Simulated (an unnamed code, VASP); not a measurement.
## AlCd2O in VASP and in the unnamed code

```
CELL_PARAMETERS angstrom
3.41723 0.00000 0.00000
0.00000 3.41723 0.00000
0.00000 0.00000 3.77231
ATOMIC_POSITIONS crystal
Al 0.00000 0.00000 0.50000
Cd 0.50000 0.50000 0.00000
Cd 0.00000 0.00000 0.00000
O 0.50000 0.50000 0.50000
```

Alike in both runs: task relaxation of cell and atoms; functional PBE; k mesh 6 × 6 × 4; occupations gaussian, width 0.1 eV; no spin polarisation.

```csv
,VASP,unnamed code
version,VASP 6.6.1,unnamed code
potentials or method,"VASP PAW PBE potentials, release 64 (Al, Cd, O)","scalar-relativistic, plane waves, PAW"
plane-wave cutoff (eV),600,420
valence electrons in the cell,33,49
```

|  | VASP | unnamed code | unnamed code less VASP |
| --- | --- | --- | --- |
| gap on the k mesh at the Fermi level, each at its own relaxed structure (eV) | none | none | - |
| relaxed volume (Å³/atom) | 18.54 | 18.84 | +0.306 |
| relaxed length of the cell vector where the two differ most in proportion (Å) | 5.130 | 5.304 | +0.1735 |

A gap of «none» marks a metal or a gap that the smearing closes. VASP's potentials hold 33 valence electrons a cell and the unnamed code's 49, so a difference there can come from the potentials and not from the codes.

The k mesh is coarse, so the values compare programs but aren't converged. Noted on VASP's run: the volume moved by over 15 %.

How long it took:

|  | VASP | unnamed code |
| --- | --- | --- |
| wall time | not given | 45 s |
| run on | 1 core | 1 thread |
| processor | Intel Xeon 6975P-C (Granite Rapids) | Arm Neoverse V1 |
| launch command | `mpirun -np 1 vasp_std > vasp.out` | `dft run input.yaml --threads 1 --pin off --max-ram 2048MiB --backend cpu --events-out ev --progress --plain --runs-dir out` |

Each time is that of a single run on a shared host, so it is rough. The unnamed code's time covers its whole relaxation, of 15 steps. The unnamed code was a development build. These times show the scale of the cost.
